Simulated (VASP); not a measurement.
Crystal: InGaPdSe2.

```xyz
5
Lattice="4.3967 0.0000 0.0000 -2.1983 3.8076 0.0000 0.0000 0.0000 7.0621" Properties=species:S:1:pos:R:3 pbc="T T T"
In    0.0000    2.5384    6.9651
Ga    0.0000    0.0000    2.6514
Pd    2.1983    1.2692    4.5053
Se    2.1983    1.2692    1.7647
Se    0.0000    0.0000    5.2996
```

The cell was generated, and may not be a known phase.

| Property | Result |
| --- | --- |
| Program | VASP 6.6.1 |
| Task | relaxation of cell and atoms |
| Functional | PBE |
| Potentials or basis | VASP PAW PBE potentials, release 64 (In_d, Ga_d, Pd, Se) |
| Cutoff | 500 eV |
| k mesh | 3 × 3 × 2 |
| Occupations | gaussian, width 0.15 eV |
| Spin | no spin polarisation |

At the start: pressure -1.4 GPa; volume 23.65 Å³/atom.

Problem. Where does the relaxation end?

Solution. Over 32 steps the energy falls by 109.9 meV/atom and the volume is 25.37 Å³/atom (+7.3 %); space group P3m1 (No. 156, to 0.1 Å) before and after.

The path:
| step | energy change (eV) | largest force (eV/Å) | pressure (GPa) | volume (Å³) |
| --- | --- | --- | --- | --- |
| 1 | 0.0000 | 0.4294 | -1.35 | 118.23 |
| 2 | -0.0269 | 0.2938 | 0.27 | 114.85 |
| 3 | -0.0274 | 0.2668 | 0.57 | 114.28 |
| 4 | -0.0407 | 0.1767 | 0.48 | 114.59 |
| 5 | -0.0601 | 0.1574 | 0.35 | 115.48 |
| 6 | -0.0669 | 0.1978 | -0.31 | 116.99 |
| 7 | -0.0673 | 0.2356 | -0.48 | 117.44 |
| 8 | -0.0724 | 0.2487 | -0.33 | 117.39 |
| 9 | -0.0799 | 0.2416 | 0.09 | 117.27 |
| 10 | -0.0710 | 0.3327 | 1.15 | 116.95 |
| 11 | -0.0811 | 0.2335 | 0.30 | 117.21 |
| 12 | -0.0871 | 0.2380 | 0.34 | 117.57 |
| 13 | -0.1083 | 0.3881 | 0.51 | 118.66 |
| 14 | -0.1605 | 0.5250 | 0.85 | 120.81 |
| 15 | -0.1281 | 1.4777 | 1.45 | 125.00 |
| 16 | -0.1789 | 0.5811 | 1.12 | 122.26 |
| 17 | -0.1829 | 0.6129 | 1.04 | 122.68 |
| 18 | -0.1924 | 0.7146 | 0.80 | 123.94 |
| 19 | -0.1985 | 0.9472 | 0.33 | 126.47 |
| 20 | -0.2124 | 0.8653 | 0.11 | 127.10 |
| 21 | -0.2466 | 0.6405 | -0.52 | 129.03 |
| 22 | -0.2792 | 0.5558 | -1.70 | 132.92 |
| 23 | -0.3237 | 0.5941 | -1.43 | 131.95 |
| 24 | -0.4185 | 0.6422 | -0.58 | 129.09 |
| 25 | -0.3663 | 1.0104 | 1.77 | 123.47 |
| 26 | -0.4411 | 0.6097 | 0.08 | 127.22 |
| 27 | -0.4926 | 0.4545 | 0.09 | 126.68 |
| 28 | -0.5138 | 0.6124 | 0.27 | 125.97 |
| 29 | -0.5373 | 0.3142 | 0.09 | 126.58 |
| 30 | -0.5438 | 0.1482 | -0.01 | 127.12 |
| 31 | -0.5468 | 0.1161 | 0.04 | 127.03 |
| 32 | -0.5496 | 0.0413 | 0.17 | 126.83 |

Final structure:
```
CELL_PARAMETERS angstrom
4.23962 0.00000 0.00000
-2.11981 3.67162 0.00000
0.00000 0.00000 8.14752
ATOMIC_POSITIONS crystal
In 0.33333 0.66667 0.94689
Ga 0.00000 0.00000 0.36869
Pd 0.66667 0.33333 0.74349
Se 0.66667 0.33333 0.26012
Se 0.00000 0.00000 0.68080
```

Caveat: the k points lie up to 0.57 Å⁻¹ apart in the final cell, too coarse for converged energies and pressures of a metal; a cell axis changed by over 15 % at a fixed basis, so the end point is rough; spin-orbit coupling is left out, which moves the levels of the heavy elements; the relaxation stopped at a loose force limit of 0.08 eV/Å, so its end isn't a converged minimum.

Cost: the PBE cell relaxation behind this (5 atoms in its input) took 9.4 min of wall time on one MPI rank of Intel Xeon (Emerald Rapids). The command was `mpirun -np 1 vasp_std > vasp.out`. The host was shared with other jobs.
